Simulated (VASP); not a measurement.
Write the native input for VASP 6.6.1 that does the following.

```
Task                   : relaxation of cell and atoms
Functional             : PBEsol
Dispersion             : D3(BJ)
Potentials or basis    : VASP PAW PBE potentials, release 64 (Si, C)
Cutoff                 : 600 eV
k mesh                 : 10 × 10 × 2
Occupations            : fermi-dirac, width 0.05 eV
Spin                   : no spin polarisation
Dipole correction      : no
Further INCAR settings : ALGO = Normal; EDIFF = 1e-07; IBRION = 2; EDIFFG = -0.01; NSW = 60; ISIF = 3
```

The structure of SiC lies in POSCAR:

```
SiC
1.0
    3.0950000000      0.0000000000      0.0000000000
   -1.5475000000      2.6803486247      0.0000000000
    0.0000000000      0.0000000000     15.1700000000
Si C
6 6
Direct
    0.6666666667      0.3333333333      0.4583000000
    0.3333333333      0.6666666667      0.9583000000
    0.6666666667      0.3333333333      0.7917000000
    0.3333333333      0.6666666667      0.2917000000
    0.0000000000      0.0000000000      0.6250000000
    0.0000000000      0.0000000000      0.1250000000
    0.6666666667      0.3333333333      0.3333000000
    0.3333333333      0.6666666667      0.8333000000
    0.6666666667      0.3333333333      0.6667000000
    0.3333333333      0.6666666667      0.1667000000
    0.0000000000      0.0000000000      0.5000000000
    0.0000000000      0.0000000000      0.0000000000
```

These files were run (other wordings do the same):

INCAR

```
  ALGO = Normal
  EDIFF = 1E-7
  EDIFFG = -0.01
  ENCUT = 600
  GGA = PS
  IBRION = 2
  ISIF = 3
  ISMEAR = -1
  IVDW = 12
  LASPH = True
  LCHARG = False
  LREAL = False
  LWAVE = False
  NELM = 80
  NSW = 60
  PREC = Accurate
  SIGMA = 0.05
```

KPOINTS

```
k-points
0
Gamma
  10 10 2
```

Potentials or basis: VASP PAW PBE potentials, release 64 (Si, C).

The run is started by

```sh
$ cat potpaw_PBE.64/Si/POTCAR potpaw_PBE.64/C/POTCAR > POTCAR
$ mpirun -np 1 vasp_std > vasp.out
```

Results of the run:

```yaml
Relaxed_volume: 10.17 Å³/atom
Relaxed_cell: a = 3.062 Å, b = 3.062 Å, c = 15.025 Å, α = 90.00°, β = 90.00°, γ = 120.00°
Space_group_after_relaxing_to_0.1_Å: P6_3mc (No. 186)
Energy_gained_by_relaxing: 6.9 meV/atom
Ionic_steps: 7
Pressure_after_relaxing: 0.0 GPa
Largest_force_after_relaxing: 0.007 eV/Å
Band_gap_on_the_k_mesh: 1.91 eV (least direct gap 3.02 eV)
Dispersion_energy_per_atom: -0.246 eV
```

Caveat: the PAW data sets were made with another functional, which shifts forces and pressure a little.

Wall time 12 min on 1 thread of Intel(R) Xeon(R) Platinum 8259CL CPU @ 2.50GHz (Skylake/Cascade Lake), with other jobs on the host, peak memory 0.39 GiB.
